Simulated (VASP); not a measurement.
Input of a VASP 6.6.1 run:

File INCAR:

```
SYSTEM = MgIn15P15
  PREC = Accurate
  ENCUT = 520
  EDIFF = 1E-6
  ISMEAR = -1
  SIGMA = 0.01
  LREAL = Auto
  LASPH = .TRUE.
  NELM = 200
  ALGO = Normal
  ISIF = 2
  LWAVE = .FALSE.
  LCHARG = .TRUE.
  ISPIN = 2
  MAGMOM = 0 0.03 0.03 0 0 0 0 0 0 0 0 0.03 0 0 0 0.01 0.01 0.01 0.01 0 0 0.01 0.01 0.02 0.01 0 0.01 0.01 0.02 0.02 0.01
  LORBIT = 11
  NUPDOWN = 1.0
  GGA = PE
  LELF = .TRUE.
  LVHAR = .TRUE.
  NELECT = 271.0
  NBANDS = 161
  GGA_COMPAT = .FALSE.
```

File KPOINTS:

```
Automatic mesh
0
Gamma
  1 1 1
  0.25 0.25 0.25
```

Contents of POSCAR:

```
MgIn15P15
1.0
   -5.9082634705      5.9082634705     -5.9082634705
    5.9082634705      5.9082634705      5.9082634705
    5.9082634705     -5.9082634705     -5.9082634705
In Mg P
15 1 15
Direct
    0.0048516899      0.0021379232      0.0024903696
   -0.0011372500      0.2498905060      0.7658027922
   -0.0007806856      0.5162047220      0.5009911980
    0.0045040597      0.7516162021      0.2529104945
    0.2524460390     -0.0005332816      0.7483320494
    0.2525774868      0.4975479094      0.2502744860
    0.2490844746      0.7504418038      0.0014450526
    0.4946405149     -0.0031028307      0.5007430609
    0.4949972840      0.2498481574      0.2477788785
    0.5024828420      0.4999223855     -0.0015170221
    0.5030141541      0.7482143997      0.7513783166
    0.7329894711     -0.0165607893      0.2347378219
    0.7487536522      0.2499352945      0.0004968263
    0.7476377898      0.5025711072      0.7536841599
    0.7486110807      0.7494021565      0.5009292284
    0.2707791495      0.2499059454      0.5005523841
    0.0009913806     -0.0024282695      0.7478518267
    0.0011444939      0.4971229175      0.2484677951
    0.0001878597      0.7501693795      0.0010418653
    0.2474640146      0.0012750827      0.5006049657
    0.2477675921      0.2498052877      0.2519998650
    0.2531849876      0.5021962333      0.0002055649
    0.2535820937      0.7497327415      0.7534280976
    0.4994751835      0.0026401001      0.2536152179
    0.4999633118      0.2497531261      0.0002779320
    0.4961249470      0.4984507257      0.7491327031
    0.4998938706      0.7494629463      0.5008087164
    0.7539832636      0.0027170865      0.0013573805
    0.7464843041      0.2497245334      0.7480736420
    0.7465898264      0.4970761731      0.5008064464
    0.7534258306      0.7496890564      0.2533897595
```

Potentials or basis: VASP PAW PBE potentials, release 64 (In_d, Mg, P).

Command:

```bash
$ cat potpaw_PBE.64/In_d/POTCAR potpaw_PBE.64/Mg/POTCAR potpaw_PBE.64/P/POTCAR > POTCAR
$ mpirun -np 1 vasp_std > vasp.out
```

Question: Predict the largest force.

Answer: 0.028 eV/Å.

Forces on the atoms (eV/Å):
```
In   0.005 -0.006  0.006
In   0.005 -0.005 -0.011
In   0.003 -0.001  0.001
In   0.007  0.003  0.003
In   0.003 -0.001  0.007
In   0.008 -0.012  0.005
In  -0.003  0.015 -0.002
In   0.001  0.009  0.005
In   0.004 -0.005 -0.001
In  -0.005  0.007  0.009
In   0.001 -0.007  0.008
In   0.005 -0.001 -0.005
In  -0.011  0.005  0.004
In  -0.008  0.000  0.008
In  -0.013 -0.003  0.002
Mg  -0.017  0.013 -0.019
P    0.000  0.004  0.000
P   -0.001 -0.002 -0.003
P    0.001 -0.001 -0.004
P    0.005 -0.003  0.009
P    0.007 -0.007  0.001
P   -0.006  0.000 -0.001
P    0.000 -0.006 -0.003
P    0.001 -0.001 -0.002
P    0.001  0.000  0.000
P    0.005 -0.009  0.001
P    0.002  0.002 -0.003
P    0.003  0.004 -0.002
P   -0.006  0.003 -0.002
P    0.002  0.000 -0.006
P    0.003  0.004 -0.002
```

Caveat: the k points lie up to 0.75 Å⁻¹ apart; the cell carries a net charge on a neutralising background, which shifts energy and pressure; the total moment is fixed, so each spin has its own Fermi level and the state may be an excited one.

Time and hardware: the PBE single point behind this (31 atoms in its input) took 19 min on one MPI rank of Intel Xeon 8259CL. The host was shared with other jobs.
